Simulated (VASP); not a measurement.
# Ba5Si9O7 (an interface model) in VASP: further runs

Runs on Ba5Si9O7 (an interface model). Level: LDA. Tasks: single point.

All numbers are computed with VASP 6.6.1; they aren't measurements. Logs are shortened: lines on timing, memory, paths and dates and some standing lists are left out, and cuts for length are marked.

## Step 1: The cell of the first run

The cell holds layers of an interface, 21 atoms: a = 3.819 Å, b = 3.819 Å, c = 25.053 Å, α = 90.00°, β = 90.00°, γ = 90.00°.

## Step 2: Single point, LDA

File INCAR:

```
PREC = Accurate ; ENCUT = 520
EDIFF = 1E-6 ; ISMEAR = 0
SIGMA = 0.05 ; LREAL = F
LASPH = T ; NELM = 120
ALGO = Normal ; ISIF = 2
LWAVE = F ; LCHARG = F
NBANDS = 80 ; GGA_COMPAT = F
```

File KPOINTS:

```
Automatic mesh
0
Gamma
  8 8 1
```

File POSCAR:

```
Ba5Si9O7
1.0
    3.8194131416      0.0000000000      0.0000000000
    0.0000000000      3.8194131416      0.0000000000
    0.0000000000      0.0000000000     25.0532971105
O Si Ba
7 9 5
Direct
    0.5000000000      0.0000000000      0.0141180568
    0.0000000000      0.5000000000      0.4461505171
    0.0000000000      0.0000000000      0.5122123517
    0.5000000000      0.5000000000      0.6225494175
    0.0000000000      0.0000000000      0.7301342870
    0.5000000000      0.5000000000      0.8377191564
    0.0000000000      0.0000000000      0.9480562223
    0.0000000000      0.0000000000      0.0170335136
    0.0000000000      0.5000000000      0.0699411168
    0.5000000000      0.5000000000      0.1223896958
    0.5000000000      1.0000000000      0.1763256936
    0.0000000000      0.0000000000      0.2301342870
    0.0000000000      0.5000000000      0.2839428803
    0.5000000000      0.5000000000      0.3378788781
    0.5000000000      0.0000000000      0.3903274571
    0.0000000000      0.0000000000      0.4432350603
    0.5000000000      0.5000000000      0.5128017371
    0.0000000000      0.0000000000      0.6223819477
    0.5000000000      0.5000000000      0.7301342870
    0.0000000000      0.0000000000      0.8378866262
    0.5000000000      0.5000000000      0.9474668368
```

Potentials or basis: VASP PAW LDA potentials, release 64 (O, Si, Ba_sv).

Run with:

```sh
cat potpaw_LDA.64/O/POTCAR potpaw_LDA.64/Si/POTCAR potpaw_LDA.64/Ba_sv/POTCAR > POTCAR
mpirun -np 1 vasp_std > vasp.out
```

OUTCAR:

```text
PREC = Accurate
   ENCUT = 520
   EDIFF = 1E-6
   ISMEAR = 0
   LREAL = F
   LASPH = T
   NELM = 120
   ISIF = 2

 ion  position               nearest neighbor table
   1  0.500  0.000  0.014-   8 1.91   8 1.91  21 2.54  21 2.54
   2  0.000  0.500  0.446-  16 1.91  16 1.91  17 2.54  17 2.54
   3  0.000  0.000  0.512-  16 1.73  17 2.70  17 2.70  17 2.70  17 2.70  18 2.76
   4  0.500  0.500  0.623-  19 2.70  18 2.70  18 2.70  18 2.70  18 2.70  17 2.75
   5  0.000  0.000  0.730-  20 2.70  18 2.70  19 2.70  19 2.70  19 2.70  19 2.70
   6  0.500  0.500  0.838-  19 2.70  20 2.70  20 2.70  20 2.70  20 2.70  21 2.75
   7  0.000  0.000  0.948-   8 1.73  21 2.70  21 2.70  21 2.70  21 2.70  20 2.76
   8  0.000  0.000  0.017-   7 1.73   1 1.91   1 1.91   9 2.32   9 2.32  21 3.21  21 3.21  21 3.21
                            21 3.21
   9  0.000  0.500  0.070-  10 2.32  10 2.32   8 2.32   8 2.32  21 3.61  21 3.61
  10  0.500  0.500  0.122-   9 2.32   9 2.32  11 2.34  11 2.34
  11  0.500  0.000  0.176-  12 2.34  12 2.34  10 2.34  10 2.34
  12  0.000  0.000  0.230-  13 2.34  13 2.34  11 2.34  11 2.34
  13  0.000  0.500  0.284-  12 2.34  12 2.34  14 2.34  14 2.34
  14  0.500  0.500  0.338-  15 2.32  15 2.32  13 2.34  13 2.34
  15  0.500  0.000  0.390-  14 2.32  14 2.32  16 2.32  16 2.32  17 3.61  17 3.61
  16  0.000  0.000  0.443-   3 1.73   2 1.91   2 1.91  15 2.32  15 2.32  17 3.21  17 3.21  17 3.21
                            17 3.21
  17  0.500  0.500  0.513-   2 2.54   2 2.54   3 2.70   3 2.70   3 2.70   3 2.70   4 2.75  16 3.21
                            16 3.21  16 3.21  16 3.21  15 3.61  15 3.61  18 3.85  18 3.85  18 3.85
  18  0.000  0.000  0.622-   5 2.70   4 2.70   4 2.70   4 2.70   4 2.70   3 2.76  19 3.82  19 3.82
                            19 3.82  19 3.82  17 3.85  17 3.85  17 3.85  17 3.85
  19  0.500  0.500  0.730-   6 2.70   4 2.70   5 2.70   5 2.70   5 2.70   5 2.70  20 3.82  20 3.82
                            20 3.82  20 3.82  18 3.82  18 3.82  18 3.82  18 3.82
  20  0.000  0.000  0.838-   5 2.70   6 2.70   6 2.70   6 2.70   6 2.70   7 2.76  19 3.82  19 3.82
                            19 3.82  19 3.82  21 3.85  21 3.85  21 3.85  21 3.85
  21  0.500  0.500  0.947-   1 2.54   1 2.54   7 2.70   7 2.70   7 2.70   7 2.70   6 2.75   8 3.21
                             8 3.21   8 3.21   8 3.21   9 3.61   9 3.61  20 3.85  20 3.85  20 3.85

  LATTYP: Found a simple tetragonal cell.
 ALAT       =     3.8194131416
 C/A-ratio  =     6.5594624571

  Lattice vectors:

 A1 = (   3.8194131416,   0.0000000000,   0.0000000000)
 A2 = (   0.0000000000,   3.8194131416,   0.0000000000)
 A3 = (   0.0000000000,   0.0000000000,  25.0532971105)

Analysis of symmetry for initial positions (statically):
=====================================================================
 Subroutine PRICEL returns:
 Original cell was already a primitive cell.

 Routine SETGRP: Setting up the symmetry group for a
 simple tetragonal supercell.

[... 160 lines left out ...]
   NUPDOWN=      -1.0000    fix difference up-down
   EMIN   =  10.00;   EMAX   =-10.00  energy-range for DOS
   EFERMI =   0.00;   METHOD = LEGACY
   ISMEAR =     0;   SIGMA  =   0.05  broadening in eV -4-tet -1-fermi 0-gaus
   EFERMI_NEDOS =   21; number of points for ismear=-14 and -15
   IALGO  =     38    algorithm
   IMIX   =      4    mixing-type and parameters
     AMIX     =   0.40;   BMIX     =  1.00
     AMIX_MAG =   1.60;   BMIX_MAG =  1.00
  volume/ion in A,a.u.               =      17.40       117.45
  Fermi-wavevector in a.u.,A,eV,Ry     =   1.153964  2.180675 18.117952  1.331632
  Thomas-Fermi vector in A             =   2.290604
   LORBIT       =      0    0 simple, 1 ext, 2 COOP (PROOUT), +10 PAW based schemes
   GGA     = CA    functional components
   LHFCALC =     F    Hartree Fock is set to
   AEXX    =    0.0000 exact exchange contribution
   IVDW    =     0    specifies the selected vdW correction
   LEPSILON=     F    determine dielectric tensor
   LRPA    =     F    only Hartree local field effects (RPA)
 non-spin polarized calculation
 Gauss-broadening in eV      SIGMA  =   0.05
  energy-cutoff  :      520.00
  volume of cell :      365.48
 maximum number of plane-waves:      9878
   NGX = 15   NGY = 15   NGZ = 93

 number of electron     127.9999972 magnetization

 Free energy of the ion-electron system (eV)
  ---------------------------------------------------
  ext. energy  EPLUGINS =         0.00000000
  ---------------------------------------------------
  free energy    TOTEN  =      -137.91591287 eV

  energy without entropy =     -137.91340061  energy(sigma->0) =     -137.91465674

 E-fermi :   5.5594     XC(G=0): -10.4132

 val. band max:        5.5571303333   @ k =   0.1250   0.0000   0.0000
 cond. band min:       5.6287105202   @ k =   0.1250   0.0000   0.0000
 fundamental gap:      0.0715801869
 Fermi energy:         5.5593655497

 k-point     1 :       0.0000    0.0000    0.0000
  band No.  band energies     occupation
      1     -22.3690      2.00000
      2     -22.2989      2.00000
      3     -21.9842      2.00000
      4     -21.9180      2.00000
      5     -21.8875      2.00000
      6     -14.2266      2.00000
[... 1174 lines left out ...]
     75       8.2808      0.00000
     76       9.3804      0.00000
 [bands above 76 left out]

------------------------ aborting loop because EDIFF is reached ----------------------------------------

  FORCE on cell =-STRESS in cart. coord.  units (eV):
  Direction    XX          YY          ZZ          XY          YZ          ZX
  --------------------------------------------------------------------------------------
  -------------------------------------------------------------------------------------
  Total        9.1507183      9.1507183      3.2332748      0.0000000      0.0000000      0.0000000
  in kB       40.1150747     40.1150747     14.1740849      0.0000000      0.0000000      0.0000000
  external PRESSURE =      31.4680781 kB  Pullay stress =       0.0000000 kB

 VOLUME and BASIS-vectors are now :
 -----------------------------------------------------------------------------
  energy-cutoff  :      520.00
  volume of cell :      365.48
      direct lattice vectors                 reciprocal lattice vectors
     3.819413142  0.000000000  0.000000000     0.261820328  0.000000000  0.000000000
     0.000000000  3.819413142  0.000000000     0.000000000  0.261820328  0.000000000
     0.000000000  0.000000000 25.053297111     0.000000000  0.000000000  0.039914906

 POSITION                                       TOTAL-FORCE (eV/Angst)
 -----------------------------------------------------------------------------------
      1.90971      0.00000      0.35370         0.000000      0.000000      0.230420
      0.00000      1.90971     11.17754         0.000000      0.000000     -0.230420
      0.00000      0.00000     12.83261         0.000000      0.000000      0.002866
      1.90971      1.90971     15.59692         0.000000      0.000000     -0.032185
      0.00000      0.00000     18.29227         0.000000      0.000000      0.000000
      1.90971      1.90971     20.98763         0.000000      0.000000      0.032185
[... 13 lines left out ...]
      0.00000      0.00000     20.99182         0.000000      0.000000      0.031493
      1.90971      1.90971     23.73717         0.000000      0.000000     -0.220056
 -----------------------------------------------------------------------------------
    total drift:                               -0.000000      0.000000      0.000071

  FREE ENERGIE OF THE ION-ELECTRON SYSTEM (eV)
  ---------------------------------------------------
  free  energy   TOTEN  =      -137.9159128709 eV

  energy  without entropy=     -137.9134006102  energy(sigma->0) =     -137.91465674
```

OSZICAR:

```text
N       E                     dE             d eps       ncg     rms          rms(c)
DAV:   1     0.783800907702E+03    0.78380E+03   -0.60102E+04  2400   0.145E+03
DAV:   2    -0.806379377596E+02   -0.86444E+03   -0.82326E+03  3120   0.288E+02
DAV:   3    -0.152061970188E+03   -0.71424E+02   -0.70672E+02  2848   0.864E+01
DAV:   4    -0.154654788196E+03   -0.25928E+01   -0.25838E+01  3624   0.145E+01
DAV:   5    -0.154707684088E+03   -0.52896E-01   -0.52854E-01  3168   0.214E+00    0.278E+01
DAV:   6    -0.138190586715E+03    0.16517E+02   -0.94886E+01  3104   0.378E+01    0.174E+01
DAV:   7    -0.138395894596E+03   -0.20531E+00   -0.18473E+01  3008   0.134E+01    0.927E+00
DAV:   8    -0.138091072808E+03    0.30482E+00   -0.49838E+00  2864   0.774E+00    0.372E+00
DAV:   9    -0.137914306215E+03    0.17677E+00   -0.78656E-01  2912   0.326E+00    0.131E+00
DAV:  10    -0.137917508781E+03   -0.32026E-02   -0.13362E-01  3248   0.149E+00    0.530E-01
DAV:  11    -0.137915739461E+03    0.17693E-02   -0.27937E-02  2896   0.661E-01    0.230E-01
DAV:  12    -0.137916002378E+03   -0.26292E-03   -0.56127E-03  2976   0.245E-01    0.134E-01
DAV:  13    -0.137915907786E+03    0.94593E-04   -0.10219E-03  3104   0.139E-01    0.708E-02
DAV:  14    -0.137915968534E+03   -0.60748E-04   -0.56606E-04  2864   0.763E-02    0.673E-02
DAV:  15    -0.137915928878E+03    0.39656E-04   -0.82686E-05  2888   0.338E-02    0.402E-02
DAV:  16    -0.137915913393E+03    0.15485E-04   -0.12827E-04  2792   0.380E-02    0.104E-02
DAV:  17    -0.137915912781E+03    0.61185E-06   -0.13688E-05  2872   0.144E-02    0.620E-03
DAV:  18    -0.137915912871E+03   -0.89663E-07   -0.37703E-06  2360   0.627E-03
   1 F= -.13791591E+03 E0= -.13791466E+03  d E =-.251226E-02
```

stdout:

```text
POSCAR found type information on POSCAR O SiBa
 POSCAR found :  3 types and      21 ions
 scaLAPACK will be used
 -----------------------------------------------------------------------------
|                                                                             |
|                                                                             |
|     You have a (more or less) 'large supercell' and for larger cells it     |
|     might be more efficient to use real-space projection operators.         |
|     Therefore, try LREAL= Auto in the INCAR file.                           |
|     Mind: For very accurate calculation, you might also keep the            |
|     reciprocal projection scheme (i.e. LREAL=.FALSE.).                      |
|                                                                             |
 -----------------------------------------------------------------------------

 LDA part: xc-table for (Slater(with rela. corr.)+CA(PZ))
 , standard interpolation
 POSCAR, INCAR and KPOINTS ok, starting setup
 FFT: planning ... GRIDC
 FFT: planning ... GRID_SOFT
 FFT: planning ... GRID
 WAVECAR not read
 entering main loop
```

It took 17 min on 1 thread of Intel Xeon 6975P-C (Granite Rapids), shared host; peak memory 0.5 GiB.

What came out:

```
Free energy            : -137.9159 eV
Pressure               : 3.1 GPa
Largest force          : 0.230 eV/Å
Band gap on the k mesh : zero (bands 64 and 65 overlap by 0.14 eV)
```

Forces in eV/Å, atoms in the order of the input:
```
O    0.000  0.000  0.230
O    0.000  0.000 -0.230
O    0.000  0.000  0.003
O    0.000  0.000 -0.032
O    0.000  0.000  0.000
O    0.000  0.000  0.032
O    0.000  0.000 -0.003
Si   0.000  0.000  0.111
Si   0.000  0.000  0.024
Si   0.000  0.000  0.001
Si   0.000  0.000  0.001
Si   0.000  0.000  0.000
Si   0.000  0.000 -0.001
Si   0.000  0.000 -0.001
Si   0.000  0.000 -0.024
Si   0.000  0.000 -0.111
Ba   0.000  0.000  0.220
Ba   0.000  0.000 -0.031
Ba   0.000  0.000  0.000
Ba   0.000  0.000  0.031
Ba   0.000  0.000 -0.220
```

Caveat: spin-orbit coupling is left out, which moves the levels of the heavy elements.

## Step 3: Single point, LDA

File INCAR:

```
PREC = Accurate
ENCUT = 520
EDIFF = 1E-6
ISMEAR = 0
SIGMA = 0.05
LREAL = F
LASPH = T
NELM = 120
ALGO = Normal
ISIF = 2
LWAVE = F
LCHARG = T
LELF = T
LVHAR = T
NBANDS = 80
GGA_COMPAT = F
```

File KPOINTS:

```
regular mesh
0
Gamma
  8 8 1
```

File POSCAR:

```
Ba5Si9O7
1.0
    3.8194131416      0.0000000000      0.0000000000
    0.0000000000      3.8194131416      0.0000000000
    0.0000000000      0.0000000000     25.0274222211
O Si Ba
7 9 5
Direct
    0.5000000000      0.0000000000      0.0144223392
    0.0000000000      0.5000000000      0.4458462347
    0.0000000000      0.0000000000      0.5121547330
    0.5000000000      0.5000000000      0.6223830887
    0.0000000000      0.0000000000      0.7301342870
    0.5000000000      0.5000000000      0.8378854852
    0.0000000000      0.0000000000      0.9481138409
    0.0000000000      0.0000000000      0.0170675176
    0.0000000000      0.5000000000      0.0700311325
    0.5000000000      0.5000000000      0.1224013579
    0.5000000000      1.0000000000      0.1763572913
    0.0000000000      0.0000000000      0.2301342870
    0.0000000000      0.5000000000      0.2839112826
    0.5000000000      0.5000000000      0.3378672161
    0.5000000000      0.0000000000      0.3902374414
    0.0000000000      0.0000000000      0.4432010563
    0.5000000000      0.5000000000      0.5130823360
    0.0000000000      0.0000000000      0.6226904221
    0.5000000000      0.5000000000      0.7301342870
    0.0000000000      0.0000000000      0.8375781518
    0.5000000000      0.5000000000      0.9471862379
```

Potentials or basis: VASP PAW LDA potentials, release 64 (O, Si, Ba_sv).

Run with:

```sh
cat potpaw_LDA.64/O/POTCAR potpaw_LDA.64/Si/POTCAR potpaw_LDA.64/Ba_sv/POTCAR > POTCAR
mpirun -np 1 vasp_std > vasp.out
```

Run time: 16 min. Hardware: 1 thread of Intel Xeon 6975P-C (Granite Rapids), shared host; peak memory 0.5 GiB.

Results (log left out):

| Item | Value |
| --- | --- |
| Free energy | -137.9174 eV |
| Pressure | 3.2 GPa |
| Largest force | 0.171 eV/Å |
| Band gap on the k mesh | zero (bands 64 and 65 overlap by 0.18 eV) |

Forces in eV/Å, atoms in the order of the input:
```
O    0.000  0.000  0.171
O    0.000  0.000 -0.171
O    0.000  0.000  0.036
O    0.000  0.000 -0.003
O    0.000  0.000  0.000
O    0.000  0.000  0.003
O    0.000  0.000 -0.036
Si   0.000  0.000  0.129
Si   0.000  0.000  0.013
Si   0.000  0.000  0.009
Si   0.000  0.000 -0.005
Si   0.000  0.000  0.000
Si   0.000  0.000  0.005
Si   0.000  0.000 -0.009
Si   0.000  0.000 -0.013
Si   0.000  0.000 -0.129
Ba   0.000  0.000  0.144
Ba   0.000  0.000 -0.072
Ba   0.000  0.000  0.000
Ba   0.000  0.000  0.072
Ba   0.000  0.000 -0.144
```

Stress tensor (GPa, compression positive):
```
3.99 0.00 0.00
0.00 3.99 0.00
0.00 0.00 1.59
```

Levels at points of the mesh, in eV from the Fermi level:
```
           k point  band 62  band 63  band 64  band 65  band 66  band 67
(0.00, 0.00, 0.00)    -0.91    -0.40    -0.03     0.17     0.17     0.40
(0.50, 0.00, 0.00)    -1.35    -1.34    -1.31     1.36     1.72     2.04
(0.50, 0.50, 0.00)    -2.20    -2.18    -2.18    -0.17    -0.17     0.74
```

Caveat: spin-orbit coupling is left out, which moves the levels of the heavy elements.

The gap in the log of VASP goes by the Fermi energy; the results here count the filled bands.